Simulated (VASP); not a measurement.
A run of VASP 6.6.1:

Contents of INCAR:

```
PREC = Accurate
ENCUT = 520
EDIFF = 1E-6
ISMEAR = -1
SIGMA = 0.05
LREAL = Auto
LASPH = True
NELM = 100
ALGO = Normal
ISIF = 2
LWAVE = False
LCHARG = False
GGA = PS
NBANDS = 357
NELECT = 632.0
ISYM = 0
NCORE = 4
```

File KPOINTS:

```
Automatic mesh
0
Gamma
  1 1 1
  0.25 0.25 0.25
```

Contents of POSCAR:

```
Sn24O49
1.0
    9.5380920000      0.0000000000      0.0000000000
    0.0000000000      9.5380920000      0.0000000000
    0.0000000000      0.0000000000      9.6363030000
Sn O
24 49
Direct
    0.9988220000      0.0014050000      0.0000300000
    0.0001100000      0.9973990000      0.3327110000
    0.0028240000      0.0001330000      0.6673430000
    0.9979260000      0.5010900000      0.9999680000
    0.0001000000      0.4998040000      0.3337450000
    0.0015980000      0.4982080000      0.6674300000
    0.4991110000      0.0022760000      0.0000870000
    0.5019930000      0.9986120000      0.3326350000
    0.5004590000      0.0001400000      0.6663220000
    0.5027370000      0.4974580000      0.0000740000
    0.4896970000      0.5063260000      0.3247540000
    0.4938030000      0.5105080000      0.6754020000
    0.2457250000      0.2482130000      0.1644750000
    0.2522820000      0.2513520000      0.4975400000
    0.2515310000      0.2519690000      0.8319210000
    0.2481110000      0.7526410000      0.1655680000
    0.2502810000      0.7499110000      0.5000250000
    0.2475550000      0.7521170000      0.8344910000
    0.7496400000      0.2497290000      0.1673470000
    0.7577860000      0.2424840000      0.4999900000
    0.7504680000      0.2505610000      0.8327190000
    0.7482400000      0.7486780000      0.1681630000
    0.7488460000      0.7478920000      0.5025550000
    0.7520070000      0.7545010000      0.8356220000
    0.1533720000      0.1517260000      0.9966210000
    0.1527760000      0.1503320000      0.3329560000
    0.1555530000      0.1535880000      0.6653820000
    0.1488410000      0.6558130000      0.0002400000
    0.1544970000      0.6517240000      0.3323450000
    0.1553360000      0.6512090000      0.6668870000
    0.6530310000      0.1537120000      0.9997850000
    0.6675940000      0.1362670000      0.3301810000
    0.6527320000      0.1546630000      0.6646570000
    0.6538450000      0.6525890000      0.9997260000
    0.6499230000      0.6507910000      0.3344610000
    0.6456350000      0.6662860000      0.6737050000
    0.3472780000      0.3466940000      0.0003820000
    0.3336820000      0.3547370000      0.3264260000
    0.3491580000      0.3504750000      0.6656050000
    0.3440830000      0.8516880000      0.9998150000
    0.3487140000      0.8451700000      0.3331660000
    0.3481910000      0.8460640000      0.6677260000
    0.8461810000      0.3474690000      0.0002870000
    0.8453600000      0.3477220000      0.3353630000
    0.8636220000      0.3329320000      0.6698650000
    0.8482340000      0.8470980000      0.0034600000
    0.8464070000      0.8449060000      0.3347130000
    0.8496070000      0.8477270000      0.6671300000
    0.0924850000      0.4012710000      0.1650780000
    0.0980080000      0.4030820000      0.4995530000
    0.1004470000      0.4058450000      0.8353120000
    0.0965250000      0.9035550000      0.1660920000
    0.0985140000      0.9014710000      0.5000380000
    0.0964190000      0.9034720000      0.8339760000
    0.5958680000      0.4028660000      0.1660050000
    0.5590740000      0.3510510000      0.4546340000
    0.5970630000      0.4040820000      0.8341150000
    0.5941210000      0.8995310000      0.1647350000
    0.5969400000      0.9019830000      0.5005050000
    0.5987300000      0.9074590000      0.8350070000
    0.4042230000      0.0994830000      0.1680550000
    0.4027010000      0.0960660000      0.4980580000
    0.4036910000      0.0990000000      0.8319240000
    0.4007990000      0.6011520000      0.1593300000
    0.4046720000      0.5958440000      0.5000790000
    0.3991960000      0.5996050000      0.8408260000
    0.9062620000      0.0995370000      0.1664530000
    0.9076980000      0.0929290000      0.5000120000
    0.9009940000      0.0942820000      0.8335900000
    0.9015040000      0.5968290000      0.1681170000
    0.9043000000      0.5976900000      0.5020080000
    0.9009250000      0.5961700000      0.8319950000
    0.6490170000      0.4410270000      0.5454590000
```

Potentials or basis: VASP PAW PBE potentials, release 64 (Sn_d, O).

The run is started by

```sh
$ cat potpaw_PBE.64/Sn_d/POTCAR potpaw_PBE.64/O/POTCAR > POTCAR
$ mpirun -np 4 vasp_std > vasp.out
```

Hardware: 4 MPI ranks on Oxide Virtual Turin-like Processor, with other jobs on the host.

Problem. Estimate the wall time of this run.

Solution. Run time: 13 min on 4 MPI ranks on Oxide Virtual Turin-like Processor, on a shared host, peak memory 0.38 GiB a rank. Counts: scf iterations 17, k points 4.
